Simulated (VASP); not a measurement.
# Ni (Fm-3m) in VASP: a series of runs

Ni is run at these levels: LDA; tasks: single point.

Program: VASP 6.6.1. These are calculated values, not measurements. Logs are shortened: lines on timing, memory, paths and dates and some standing lists are left out, and cuts for length are marked.

## 1. The cell of the first run

Symmetry: Fm-3m, No. 225, cubic system. Conventional cell: a = 3.524 Å, b = 3.524 Å, c = 3.524 Å, α = 90.00°, β = 90.00°, γ = 90.00°. Within 3.3 Å of Ni (site symmetry m-3m) lie 12 Ni at 2.49 Å.

## 2. Single point, LDA

File INCAR:

```
  PREC = Accurate
  ENCUT = 520
  EDIFF = 1E-7
  ISMEAR = -1
  SIGMA = 0.1
  LREAL = F
  LASPH = T
  NELM = 80
  ALGO = Normal
  ISIF = 2
  LWAVE = F
  LCHARG = F
  NBANDS = 22
```

File KPOINTS:

```
Automatic mesh
0
Gamma
  14 14 5
```

File POSCAR:

```
Ni
1.0
    0.0000000000      1.7619350000      1.7619350000
   -1.7619350000      1.7619350000      0.0000000000
   -3.5238700000     -3.5238700000      3.5238700000
Ni
3
Direct
    0.0000000000      0.0000000000      0.0000000000
    0.3333333333      0.3333333333      0.3333333333
    0.6666666667      0.6666666667      0.6666666667
```

Potentials or basis: VASP PAW LDA potentials, release 64 (Ni).

Launch:

```console
cat potpaw_LDA.64/Ni/POTCAR > POTCAR
mpirun -np 1 vasp_std > vasp.out
```

OUTCAR:

```text
PREC = Accurate
   ENCUT = 520
   EDIFF = 1E-7
   ISMEAR = -1
   LREAL = F
   LASPH = T
   NELM = 80
   ISIF = 2

 ion  position               nearest neighbor table
   1  0.000  0.000  0.000-   2 2.49   3 2.49   3 2.49   3 2.49   2 2.49   2 2.49
   2  0.333  0.333  0.333-   1 2.49   1 2.49   1 2.49   3 2.49   3 2.49   3 2.49
   3  0.667  0.667  0.667-   1 2.49   1 2.49   1 2.49   2 2.49   2 2.49   2 2.49

  LATTYP: Found a hexagonal cell.
 ALAT       =     2.4917523730
 C/A-ratio  =     2.4494897428

  Lattice vectors:

 A1 = (   1.7619350000,  -1.7619350000,   0.0000000000)
 A2 = (   0.0000000000,   1.7619350000,   1.7619350000)
 A3 = (  -3.5238700000,  -3.5238700000,   3.5238700000)

Analysis of symmetry for initial positions (statically):
=====================================================================
 Subroutine PRICEL returns following result:

  LATTYP: Found a face centered cubic cell.
 ALAT       =     3.5238699998

  Lattice vectors:

 A1 = (   0.0000000002,  -1.7619350000,   1.7619349998)
 A2 = (  -1.7619349998,   0.0000000000,   1.7619349998)
 A3 = (  -1.7619350004,  -1.7619350000,   0.0000000004)

   3 primitive cells build up your supercell.

 Routine SETGRP: Setting up the symmetry group for a
 hexagonal supercell.

 Subroutine GETGRP returns: Found 12 space group operations
 (whereof 12 operations were pure point group operations)
 out of a pool of 24 trial point group operations.

The static configuration has the point symmetry D_3d.

Analysis of symmetry for dynamics (positions and initial velocities):
=====================================================================
 Subroutine PRICEL returns following result:

  LATTYP: Found a face centered cubic cell.
 ALAT       =     3.5238699998

  Lattice vectors:

 A1 = (   0.0000000002,  -1.7619350000,   1.7619349998)
 A2 = (  -1.7619349998,   0.0000000000,   1.7619349998)
 A3 = (  -1.7619350004,  -1.7619350000,   0.0000000004)

   3 primitive cells build up your supercell.

 Routine SETGRP: Setting up the symmetry group for a
 hexagonal supercell.

 Subroutine GETGRP returns: Found 12 space group operations
[... 85 lines left out ...]
   total plane-waves  NPLWV =  19200
   dimension x,y,z NGX =    20 NGY =   20 NGZ =   48
   dimension x,y,z NGXF=    40 NGYF=   40 NGZF=   96
   ions per type =               3
   NGX,Y,Z   is equivalent  to a cutoff of  13.34, 13.34, 13.07 a.u.
   NGXF,Y,Z  is equivalent  to a cutoff of  26.69, 26.69, 26.15 a.u.
 SYSTEM =  unknown system
   PREC   = accura    normal or accurate (medium, high low for compatibility)
   ISTART =      0    job   : 0-new  1-cont  2-samecut
   ICHARG =      2    charge: 1-file 2-atom 10-const
   ISPIN  =      1    spin polarized calculation?
   LNONCOLLINEAR =      F non collinear calculations
   LSORBIT =      F    spin-orbit coupling
   LASPH  =      T    aspherical Exc in radial PAW
   ENCUT  =  520.0 eV  38.22 Ry    6.18 a.u.   4.63  4.63 11.35*2*pi/ulx,y,z
   NELM   =     80;   NELMIN=  2; NELMDL= -5     # of ELM steps
   EDIFF  = 0.1E-06   stopping-criterion for ELM
   LREAL  =      F    real-space projection
   EDIFFG = 0.1E-05   stopping-criterion for IOM
   NSW    =      0    number of steps for IOM
   IBRION =     -1    ionic relax: 0-MD 1-quasi-New 2-CG
   NFREE  =      0    steps in history (QN), initial steepest desc. (CG)
   ISIF   =      2    stress and relaxation
   ISYM   =      2    0-nonsym 1-usesym 2-fastsym
   POTIM  = 0.5000    time-step for ionic-motion
   TEBEG  =    0.0;   TEEND  =   0.0 temperature during run
   PSTRESS=    0.0 pullay stress
   NELECT =      30.0000    total number of electrons
   NUPDOWN=      -1.0000    fix difference up-down
   EMIN   =  10.00;   EMAX   =-10.00  energy-range for DOS
   EFERMI =   0.00;   METHOD = LEGACY
   ISMEAR =    -1;   SIGMA  =   0.10  broadening in eV -4-tet -1-fermi 0-gaus
   EFERMI_NEDOS =   21; number of points for ismear=-14 and -15
   IALGO  =     38    algorithm
   IMIX   =      4    mixing-type and parameters
     AMIX     =   0.40;   BMIX     =  1.00
     AMIX_MAG =   1.60;   BMIX_MAG =  1.00
  volume/ion in A,a.u.               =      10.94        73.82
  Fermi-wavevector in a.u.,A,eV,Ry     =   1.588821  3.002436 34.345893  2.524352
  Thomas-Fermi vector in A             =   2.687765
   LORBIT       =      0    0 simple, 1 ext, 2 COOP (PROOUT), +10 PAW based schemes
   GGA     = CA    functional components
   LHFCALC =     F    Hartree Fock is set to
   AEXX    =    0.0000 exact exchange contribution
   IVDW    =     0    specifies the selected vdW correction
   LEPSILON=     F    determine dielectric tensor
   LRPA    =     F    only Hartree local field effects (RPA)
 non-spin polarized calculation
  energy-cutoff  :      520.00
  volume of cell :       32.82
 maximum number of plane-waves:       898
   NGX =  9   NGY =  9   NGZ = 23

 number of electron      30.0000011 magnetization

 Free energy of the ion-electron system (eV)
  ---------------------------------------------------
  ext. energy  EPLUGINS =         0.00000000
  ---------------------------------------------------
  free energy    TOTEN  =       -19.60122713 eV

  energy without entropy =      -19.33375134  energy(sigma->0) =      -19.46748923

 E-fermi :   8.8134     XC(G=0): -13.5793

 val. band max:        8.8113736703   @ k =   0.3571   0.0714   0.2000
 cond. band min:       8.8176009790   @ k =   0.4286   0.0714   0.0000
 fundamental gap:      0.0062273087
 Fermi energy:         8.8134455118

 k-point     1 :       0.0000    0.0000    0.0000
  band No.  band energies     occupation
      1       0.0220      2.00000
      2       3.5101      2.00000
      3       3.5101      2.00000
      4       6.8206      2.00000
      5       6.8206      2.00000
      6       6.9350      2.00000
[... 589 lines left out ...]
     21      16.7834      0.00000
     22      19.1856      0.00000

 [... further k-points ...]
[... 5 lines left out ...]
  --------------------------------------------------------------------------------------
  -------------------------------------------------------------------------------------
  Total       -3.6976089     -3.6976089     -3.6976089     -0.0023063      0.0023063      0.0023063
  in kB     -180.5139050   -180.5139050   -180.5139050     -0.1125910      0.1125910      0.1125910
  external PRESSURE =    -180.5139050 kB  Pullay stress =       0.0000000 kB

 VOLUME and BASIS-vectors are now :
 -----------------------------------------------------------------------------
  energy-cutoff  :      520.00
  volume of cell :       32.82
      direct lattice vectors                 reciprocal lattice vectors
     0.000000000  1.761935000  1.761935000     0.189185942  0.189185942  0.378371885
    -1.761935000  1.761935000  0.000000000    -0.378371885  0.189185942 -0.189185942
    -3.523870000 -3.523870000  3.523870000    -0.094592971 -0.094592971  0.094592971

 POSITION                                       TOTAL-FORCE (eV/Angst)
 -----------------------------------------------------------------------------------
      0.00000      0.00000      0.00000         0.000000     -0.000000     -0.000000
     -1.76193      0.00000      1.76193        -0.000000      0.000000      0.000000
     -3.52387      0.00000      3.52387         0.000000     -0.000000     -0.000000
 -----------------------------------------------------------------------------------
    total drift:                                0.000000      0.000000      0.000000

  FREE ENERGIE OF THE ION-ELECTRON SYSTEM (eV)
  ---------------------------------------------------
  free  energy   TOTEN  =       -19.6012271263 eV

  energy  without entropy=      -19.3337513353  energy(sigma->0) =      -19.46748923
```

Wall time 87 s (1 thread of AMD EPYC 7R43 (Zen 3), shared host); peak memory 0.14 GiB.

What came out:

| Item | Value |
| --- | --- |
| Free energy | -19.6012 eV |
| Pressure | -18.1 GPa |
| Band gap on the k mesh | zero (band 15 reaches 8.95 eV, above the bottom of band 16 at 8.19 eV) |

Levels at points of the mesh, in eV from the Fermi level:
```
           k point  band 11  band 12  band 13  band 14  band 15  band 16  band 17  band 18  band 19  band 20
(0.00, 0.00, 0.00)    -1.76    -1.76    -0.76    -0.76    -0.39    -0.39    -0.39    -0.39    10.74    10.74
(0.50, 0.00, 0.00)    -0.04    -0.01    -0.01     0.14     0.14     2.03     2.03     2.61     7.11     7.11
```

Caveat: the run has no spin polarisation.

## 3. Single point, LDA

File INCAR:

```
SYSTEM = Ni
  ALGO = Normal
  EDIFF = 1E-7
  ENCUT = 520
  ISIF = 2
  ISMEAR = 1
  LASPH = .True.
  LCHARG = .False.
  LREAL = .False.
  LWAVE = .False.
  NBANDS = 22
  NELM = 80
  PREC = Accurate
  SIGMA = 0.001
```

File KPOINTS:

```
k-points
0
Gamma
  14 14 5
  0 0 0
```

POSCAR is that of step 2.

Potentials or basis: VASP PAW LDA potentials, release 64 (Ni).

Launch:

```console
cat potpaw_LDA.64/Ni/POTCAR > POTCAR
mpirun -np 1 vasp_std > vasp.out
```

It took 1.9 min on 1 thread of AMD EPYC 7R43 (Zen 3), shared host; peak memory 0.14 GiB.

Results (log left out):

* Free energy: -19.4331 eV
* Pressure: -18.9 GPa
* Band gap on the k mesh: zero (band 15 reaches 8.95 eV, above the bottom of band 16 at 8.19 eV)

Levels at points of the mesh, in eV from the Fermi level:
```csv
k point,band 11,band 12,band 13,band 14,band 15,band 16,band 17,band 18,band 19,band 20
"(0.00, 0.00, 0.00)",-1.71,-1.71,-0.71,-0.71,-0.35,-0.35,-0.35,-0.35,10.79,10.79
"(0.50, 0.00, 0.00)",0.01,0.04,0.04,0.18,0.18,2.08,2.08,2.66,7.15,7.15
```

Caveat: the run has no spin polarisation.
